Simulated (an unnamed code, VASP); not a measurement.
# HfB: VASP beside the unnamed code

```
Hf B
1.0
     3.41801    0.00000    0.00000
    -1.70901    2.96008    0.00000
     0.00000    0.00000   24.76778
Hf B
4 4
Direct
  0.33333 0.66667 0.30281
  0.00000 0.00000 0.41549
  0.66667 0.33333 0.52817
  0.33333 0.66667 0.64085
  0.66667 0.33333 0.35915
  0.33333 0.66667 0.47183
  0.00000 0.00000 0.58451
  0.66667 0.33333 0.69719
```

Alike in both runs: task single point; functional PBE; k mesh 18 × 18 × 1; occupations gaussian, width 0.1 eV; no spin polarisation.

|  | VASP | unnamed code |
| --- | --- | --- |
| version | VASP 6.6.1 | unnamed code |
| potentials or method | VASP PAW PBE potentials, release 64 (Hf_pv, B) | scalar-relativistic, plane waves, PAW |
| plane-wave cutoff (eV) | 420 | 420 |
| valence electrons in the cell | 52 | 116 |

|  | VASP | unnamed code | unnamed code less VASP |
| --- | --- | --- | --- |
| gap on the k mesh at the Fermi level (eV) | none | none | - |
| rms of the force components (eV/Å) | 0.495 | 0.484 | -0.0117 |
| work function, face that differs most (eV) | 5.44 | 5.44 | +0.003 |

A gap of «none» marks a metal or a gap that the smearing closes. The functional is the same, so the differences come from potentials, cutoffs and numerics. VASP's potentials hold 52 valence electrons a cell and the unnamed code's 116, so a difference there can come from the potentials and not from the codes.

Neither program's run includes spin-orbit coupling.

How long it took:

|  | VASP | unnamed code |
| --- | --- | --- |
| wall time | not given | 37 s |
| run on | 1 core | 2 threads |
| processor | Intel Xeon 8259CL | Arm Neoverse V1 |
| launch command | `mpirun -np 1 vasp_std > vasp.out` | `dft run input.yaml --threads 2 --pin off --max-ram 5632MiB --backend cpu --events-out ev --progress --plain --runs-dir out` |

Each run was timed once on a shared host, so it is rough. A run may also have computed things that aren't shown. The unnamed code was a development build.
